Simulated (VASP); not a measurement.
# AlN in VASP: notebook

Runs on AlN. Level: PBE+D3(BJ). Tasks: single point.

All numbers are computed with VASP 6.6.1; they aren't measurements. Logs are shortened: lines on timing, memory, paths and dates and some standing lists are left out, and cuts for length are marked.

**1. The cell of the first run**

The cell holds a slab with vacuum, 2 atoms: a = 3.127 Å, b = 3.127 Å, c = 28.000 Å, α = 90.00°, β = 90.00°, γ = 120.00°.

**2. Single point, PBE+D3(BJ)**

The input, INCAR:

```
SYSTEM = AlN
  ALGO = Normal
  DIPOL = 0.5 0.5 0.500
  EDIFF = 1E-6
  ENCUT = 520
  GGA = PE
  GGA_COMPAT = .FALSE.
  IDIPOL = 3
  ISIF = 2
  ISMEAR = 0
  IVDW = 12
  LASPH = .TRUE.
  LCHARG = .FALSE.
  LDIPOL = .TRUE.
  LREAL = .FALSE.
  LWAVE = .FALSE.
  NBANDS = 11
  NELM = 120
  NELMDL = -8
  PREC = Accurate
  SIGMA = 0.02
```

The input, KPOINTS:

```
k-points
0
G
  9 9 1
  0 0 0
```

The input, POSCAR:

```
AlN
1.0
    3.1270000000      0.0000000000      0.0000000000
   -1.5635000000      2.7080614376      0.0000000000
    0.0000000000      0.0000000000     28.0000000000
Al N
1 1
Direct
    0.3333333333      0.6666666667      0.5101964286
    0.6666666667      0.3333333333      0.4898035714
```

Potentials or basis: VASP PAW PBE potentials, release 64 (Al, N).

Run with:

```bash
$ cat potpaw_PBE.64/Al/POTCAR potpaw_PBE.64/N/POTCAR > POTCAR
$ mpirun -np 1 vasp_std > vasp.out
```

OUTCAR:

```text
SYSTEM = AlN
   EDIFF = 1E-6
   ENCUT = 520
   GGA = PE
   ISIF = 2
   ISMEAR = 0
   IVDW = 12
   LASPH = .TRUE.
   LREAL = .FALSE.
   NELM = 120
   NELMDL = -8
   PREC = Accurate
 IVDW          = 12

 ion  position               nearest neighbor table
   1  0.333  0.667  0.510-   2 1.89   2 1.89   2 1.89
   2  0.667  0.333  0.490-   1 1.89   1 1.89   1 1.89

  LATTYP: Found a hexagonal cell.
 ALAT       =     3.1270000000
 C/A-ratio  =     8.9542692677

  Lattice vectors:

 A1 = (   3.1270000000,   0.0000000000,   0.0000000000)
 A2 = (  -1.5635000000,   2.7080614376,   0.0000000000)
 A3 = (   0.0000000000,   0.0000000000,  28.0000000000)

Analysis of symmetry for initial positions (statically):
=====================================================================
 Subroutine PRICEL returns:
 Original cell was already a primitive cell.

 Routine SETGRP: Setting up the symmetry group for a
 hexagonal supercell.

 Subroutine GETGRP returns: Found  6 space group operations
 (whereof  6 operations were pure point group operations)
 out of a pool of 24 trial point group operations.

The static configuration has the point symmetry C_3v.

Analysis of symmetry for dynamics (positions and initial velocities):
=====================================================================
 Subroutine PRICEL returns:
 Original cell was already a primitive cell.

 Routine SETGRP: Setting up the symmetry group for a
 hexagonal supercell.

 Subroutine GETGRP returns: Found  6 space group operations
 (whereof  6 operations were pure point group operations)
 out of a pool of 24 trial point group operations.

The dynamic configuration has the point symmetry C_3v.

 Subroutine INISYM returns: Found  6 space group operations
 (whereof  6 operations are pure point group operations),
 and found     1 'primitive' translations

----------------------------------------------------------------------------------------

                                     Primitive cell

  volume of cell :     237.1070

  direct lattice vectors                    reciprocal lattice vectors
     3.127000000  0.000000000  0.000000000     0.319795331  0.184633920  0.000000000
    -1.563500000  2.708061438  0.000000000     0.000000000  0.369267841  0.000000000
     0.000000000  0.000000000 28.000000000     0.000000000  0.000000000  0.035714286

  length of vectors
     3.127000000  3.127000000 28.000000000     0.369267841  0.369267841  0.035714286

  position of ions in fractional coordinates (direct lattice)
     0.333333333  0.666666667  0.510196429
     0.666666667  0.333333333  0.489803571

  ion indices of the primitive-cell ions
   primitive index   ion index
                 1           1
                 2           2

----------------------------------------------------------------------------------------

 KPOINTS: k-points

Automatic generation of k-mesh.
 Grid dimensions read from file:
 generate k-points for:    9    9    1

 Generating k-lattice:

  Cartesian coordinates                     Fractional coordinates (reciprocal lattice)
     0.035532815  0.020514880  0.000000000     0.111111111  0.000000000  0.000000000
     0.000000000  0.041029760  0.000000000     0.000000000  0.111111111  0.000000000
     0.000000000  0.000000000  0.035714286     0.000000000  0.000000000  1.000000000

  Length of vectors
     0.041029760  0.041029760  0.035714286

  Shift w.r.t. Gamma in fractional coordinates (k-lattice)
     0.000000000  0.000000000  0.000000000

 Subroutine IBZKPT returns following result:
 ===========================================

 Found     12 irreducible k-points:

 Following reciprocal coordinates:
            Coordinates               Weight
  0.000000  0.000000  0.000000      1.000000
  0.111111  0.000000  0.000000      6.000000
  0.222222  0.000000  0.000000      6.000000
  0.333333  0.000000  0.000000      6.000000
  0.444444  0.000000  0.000000      6.000000
  0.111111  0.111111  0.000000      6.000000
  0.222222  0.111111  0.000000     12.000000
  0.333333  0.111111  0.000000     12.000000
  0.444444  0.111111  0.000000      6.000000
  0.222222  0.222222  0.000000      6.000000
  0.333333  0.222222  0.000000     12.000000
  0.333333  0.333333  0.000000      2.000000
   k-points           NKPTS =     12   k-points in BZ     NKDIM =     12   number of bands    NBANDS=     11
   number of dos      NEDOS =    301   number of ions     NIONS =      2
   total plane-waves  NPLWV = 120960
   dimension x,y,z NGX =    24 NGY =   24 NGZ =  210
   dimension x,y,z NGXF=    48 NGYF=   48 NGZF=  420
   ions per type =               1   1
   NGX,Y,Z   is equivalent  to a cutoff of  12.76, 12.76, 12.47 a.u.
   NGXF,Y,Z  is equivalent  to a cutoff of  25.52, 25.52, 24.94 a.u.
 SYSTEM =  AlN
   PREC   = accura    normal or accurate (medium, high low for compatibility)
   ISTART =      0    job   : 0-new  1-cont  2-samecut
   ICHARG =      2    charge: 1-file 2-atom 10-const
   ISPIN  =      1    spin polarized calculation?
   LNONCOLLINEAR =      F non collinear calculations
   LSORBIT =      F    spin-orbit coupling
   LASPH  =      T    aspherical Exc in radial PAW
   ENCUT  =  520.0 eV  38.22 Ry    6.18 a.u.   5.81  5.81 52.06*2*pi/ulx,y,z
   NELM   =    120;   NELMIN=  2; NELMDL= -8     # of ELM steps
   EDIFF  = 0.1E-05   stopping-criterion for ELM
   LREAL  =      F    real-space projection
   EDIFFG = 0.1E-04   stopping-criterion for IOM
   NSW    =      0    number of steps for IOM
   IBRION =     -1    ionic relax: 0-MD 1-quasi-New 2-CG
   NFREE  =      0    steps in history (QN), initial steepest desc. (CG)
   ISIF   =      2    stress and relaxation
   ISYM   =      2    0-nonsym 1-usesym 2-fastsym
   POTIM  = 0.5000    time-step for ionic-motion
   TEBEG  =    0.0;   TEEND  =   0.0 temperature during run
   PSTRESS=    0.0 pullay stress
   NELECT =       8.0000    total number of electrons
   NUPDOWN=      -1.0000    fix difference up-down
   EMIN   =  10.00;   EMAX   =-10.00  energy-range for DOS
   EFERMI =   0.00;   METHOD = LEGACY
   ISMEAR =     0;   SIGMA  =   0.02  broadening in eV -4-tet -1-fermi 0-gaus
   EFERMI_NEDOS =   21; number of points for ismear=-14 and -15
   IALGO  =     38    algorithm
   IMIX   =      4    mixing-type and parameters
     AMIX     =   0.40;   BMIX     =  1.00
     AMIX_MAG =   1.60;   BMIX_MAG =  1.00
  volume/ion in A,a.u.               =     118.55       800.04
  Fermi-wavevector in a.u.,A,eV,Ry     =   0.529001  0.999667  3.807486  0.279842
  Thomas-Fermi vector in A             =   1.550894
   LORBIT       =      0    0 simple, 1 ext, 2 COOP (PROOUT), +10 PAW based schemes
   GGA     = PE    functional components
   LHFCALC =     F    Hartree Fock is set to
   AEXX    =    0.0000 exact exchange contribution
   IVDW    =    12    specifies the selected vdW correction
   LEPSILON=     F    determine dielectric tensor
   LRPA    =     F    only Hartree local field effects (RPA)
 non-spin polarized calculation
 Gauss-broadening in eV      SIGMA  =   0.02
  energy-cutoff  :      520.00
  volume of cell :      237.11
 maximum number of plane-waves:      6430
 NGX is ok and might be reduce to    24
   NGX = 11   NGY = 11   NGZ =105

 number of electron       7.9999999 magnetization

 dipolmoment           0.000000      0.000000     -0.155442 electrons x Angstroem

 Free energy of the ion-electron system (eV)
  ---------------------------------------------------
  ext. energy  EPLUGINS =         0.00000000
  ---------------------------------------------------
  free energy    TOTEN  =       -12.91062657 eV

  energy without entropy =      -12.91062657  energy(sigma->0) =      -12.91062657

 E-fermi :  -4.5286     XC(G=0):  -1.5693

 val. band max:       -4.6417132889   @ k =   0.0000   0.0000   0.0000
 cond. band min:      -3.0518010102   @ k =   0.0000   0.0000   0.0000
 fundamental gap:      1.5899122787
 Fermi energy:        -4.5285938965

 k-point     1 :       0.0000    0.0000    0.0000
  band No.  band energies     occupation
      1     -18.0044      2.00000
      2      -7.4936      2.00000
      3      -4.6417      2.00000
      4      -4.6417      2.00000
      5      -3.0518      0.00000
      6      -0.6493      0.00000
      7      -0.1259      0.00000
      8       0.7778      0.00000
      9       1.8451      0.00000
     10       2.5178      0.00000
     11       2.8513      0.00000

 k-point     2 :       0.1111    0.0000    0.0000
  band No.  band energies     occupation
      1     -17.8759      2.00000
      2      -7.3411      2.00000
      3      -5.2958      2.00000
      4      -4.7523      2.00000
      5      -2.7807      0.00000
      6      -0.3793      0.00000
      7       0.1436      0.00000
      8       1.0639      0.00000
      9       2.1503      0.00000
     10       2.7220      0.00000
     11       3.1310      0.00000

 k-point     3 :       0.2222    0.0000    0.0000
  band No.  band energies     occupation
      1     -17.5236      2.00000
      2      -7.1848      2.00000
      3      -6.2558      2.00000
      4      -5.0144      2.00000
      5      -2.2774      0.00000
      6       0.3713      0.00000
      7       0.9015      0.00000
      8       1.8387      0.00000
      9       2.8803      0.00000
     10       3.2227      0.00000
     11       3.7962      0.00000
[... 99 lines left out ...]
 k-point    11 :       0.3333    0.2222    0.0000
  band No.  band energies     occupation
      1     -16.5662      2.00000
      2      -8.4392      2.00000
      3      -6.8644      2.00000
      4      -4.9171      2.00000
      5      -1.0086      0.00000
      6       1.2433      0.00000
      7       3.4679      0.00000
      8       4.2713      0.00000
      9       4.7144      0.00000
     10       5.4624      0.00000
     11       5.6894      0.00000

 k-point    12 :       0.3333    0.3333    0.0000
  band No.  band energies     occupation
      1     -16.4700      2.00000
      2      -8.0010      2.00000
      3      -7.7041      2.00000
      4      -4.7295      2.00000
      5      -0.6562      0.00000
      6       0.9596      0.00000
      7       3.2719      0.00000
      8       5.8037      0.00000
      9       5.8416      0.00000
     10       6.1386      0.00000
     11       6.2363      0.00000

------------------------ aborting loop because EDIFF is reached ----------------------------------------

 vacuum level on the upper side and lower side of the slab       (xc-potential included)        -1.645         1.618

 Edisp (eV)   -0.18267

 E8    (eV) :    -0.0752

  FORCE on cell =-STRESS in cart. coord.  units (eV):
  Direction    XX          YY          ZZ          XY          YZ          ZX
  --------------------------------------------------------------------------------------
  -------------------------------------------------------------------------------------
  Total      -1.45033    -1.45033    -1.95536     0.00000    -0.00000     0.00000
  in kB      -9.80013    -9.80013   -13.21271     0.00000    -0.00000     0.00000
  external pressure =      -10.94 kB  Pullay stress =        0.00 kB

 VOLUME and BASIS-vectors are now :
 -----------------------------------------------------------------------------
  energy-cutoff  :      520.00
  volume of cell :      237.11
      direct lattice vectors                 reciprocal lattice vectors
     3.127000000  0.000000000  0.000000000     0.319795331  0.184633920  0.000000000
    -1.563500000  2.708061438  0.000000000     0.000000000  0.369267841  0.000000000
     0.000000000  0.000000000 28.000000000     0.000000000  0.000000000  0.035714286

 POSITION                                       TOTAL-FORCE (eV/Angst)
 -----------------------------------------------------------------------------------
     -0.00000      1.80537     14.28550        -0.000000      0.000000     -3.420177
      1.56350      0.90269     13.71450         0.000000     -0.000000      3.420177
 -----------------------------------------------------------------------------------
    total drift:                               -0.000000      0.000000      0.000007

  FREE ENERGIE OF THE ION-ELECTRON SYSTEM (eV)
  ---------------------------------------------------
  free  energy   TOTEN  =       -13.0933005426 eV

  energy  without entropy=      -13.0933005426  energy(sigma->0) =      -13.09330054

 vacuum level on the upper side and lower side of the slab        -0.665         2.693
```

Wall time 89 s (1 thread of Intel Xeon 8259CL, shared host); peak memory 0.35 GiB.

What came out:

```yaml
Free_energy: -13.0933 eV
Largest_force: 3.420 eV/Å
Band_gap_on_the_k_mesh: 1.59 eV
Dispersion_energy_per_atom: -0.091 eV
```

Forces in eV/Å, atoms in the order of the input:
```
Al   0.000  0.000 -3.420
N    0.000  0.000  3.420
```

**3. Single point, PBE+D3(BJ)**

The input, INCAR:

```
SYSTEM = AlN
PREC = Accurate
ENCUT = 520
EDIFF = 1E-6
ISMEAR = 0
SIGMA = 0.02
LREAL = .FALSE.
LASPH = .TRUE.
NELM = 120
ALGO = Normal
ISIF = 2
LWAVE = .FALSE.
LCHARG = .FALSE.
LDIPOL = .TRUE.
IDIPOL = 3
DIPOL = 0.5 0.5 0.500
GGA = PE
IVDW = 12
NBANDS = 11
GGA_COMPAT = .FALSE.
NELMDL = -8
```

The input, KPOINTS:

```
Automatic mesh
0
G
  9 9 1
  0 0 0
```

The input, POSCAR:

```
AlN
1.0
    3.1270000000      0.0000000000      0.0000000000
   -1.5635000000      2.7080614376      0.0000000000
    0.0000000000      0.0000000000     28.0000000000
Al N
1 1
Direct
    0.3333333333      0.6666666667      0.5153035714
    0.6666666667      0.3333333333      0.4846964286
```

Potentials or basis: VASP PAW PBE potentials, release 64 (Al, N).

Run with:

```bash
$ cat potpaw_PBE.64/Al/POTCAR potpaw_PBE.64/N/POTCAR > POTCAR
$ mpirun -np 1 vasp_std > vasp.out
```

Wall time 91 s (1 thread of Intel Xeon 8259CL, shared host); peak memory 0.34 GiB.

It converged, with:

| Item | Value |
| --- | --- |
| Free energy | -11.8404 eV |
| Largest force | 5.336 eV/Å |
| Band gap on the k mesh | 0.22 eV |
| Dispersion energy per atom | -0.090 eV |

Forces on the atoms (eV/Å):
```
Al   0.000  0.000 -5.336
N    0.000  0.000  5.336
```

Levels at points of the mesh, in eV from the valence-band top:
| k point | band 1 | band 2 | band 3 | band 4 | band 5 | band 6 | band 7 | band 8 |
| --- | --- | --- | --- | --- | --- | --- | --- | --- |
| (0.00, 0.00, 0.00) | -13.66 | -4.28 | 0.00 | 0.00 | 0.22 | 2.86 | 3.41 | 4.36 |

Caveat: semilocal functionals underestimate gaps, and a narrow one can read as zero.
